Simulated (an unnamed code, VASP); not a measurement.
## MgO in VASP and in the unnamed code

```xyz
12
Lattice="2.0806 -2.0806 0.0000 2.0806 0.0000 -2.0806 8.8426 8.3225 7.8023" Properties=species:S:1:pos:R:3 pbc="T T T"
Mg    5.2015    1.0403    3.1209
Mg    3.1209    1.0403    1.0403
Mg    7.2822    3.1209    3.1209
Mg   11.4434    5.2015    5.2015
Mg    7.2822    5.2015    5.2015
Mg    3.1209   -1.0403   -1.0403
O     5.2015    1.0403    1.0403
O     1.0403    1.0403    1.0403
O     5.2015    3.1209    3.1209
O     9.3628    5.2015    5.2015
O     9.3628    3.1209    3.1209
O     9.3628    7.2822    7.2822
```

Alike in both runs: task single point; functional LDA; k mesh 9 × 9 × 2; occupations gaussian, width 0.05 eV; no spin polarisation.

```csv
,VASP,unnamed code
version,VASP 6.6.1,unnamed code
potentials or method,"VASP PAW LDA potentials, release 64 (Mg, O), cutoff 520 eV","scalar-relativistic, plane waves, PAW"
valence electrons in the cell,48,96
```

```csv
,VASP,unnamed code,unnamed code less VASP
gap on the k mesh at the Fermi level (eV),4.73,4.73,0.000
least direct gap on the mesh (eV),4.73,4.73,0.000
pressure (GPa),3.4,5.1,+1.65
"traceless stress, the component that is largest in VASP (GPa)",9.08,8.62,-0.465
rms of the force components (eV/Å),1.600,1.511,-0.0888
```

LDA's correlation is that of Perdew and Zunger in VASP and of Perdew and Wang (1992) in the unnamed code. Atom by atom the forces differ by 0.089 eV/Å (rms over components). VASP's potentials hold 48 valence electrons a cell and the unnamed code's 96, so a difference there can come from the potentials and not from the codes.

Cost of the runs:

- unnamed code: 82 s of wall time on 2 threads of an Arm Neoverse N1, started by `dft run input.yaml --threads 2 --pin off --max-ram 4096MiB --backend cpu --events-out ev --progress --plain --runs-dir out`.

Each run was timed once on a host shared with other jobs, which can slow it. A time includes anything else that the run computed. The unnamed code was a development build. These times show the scale of the cost.
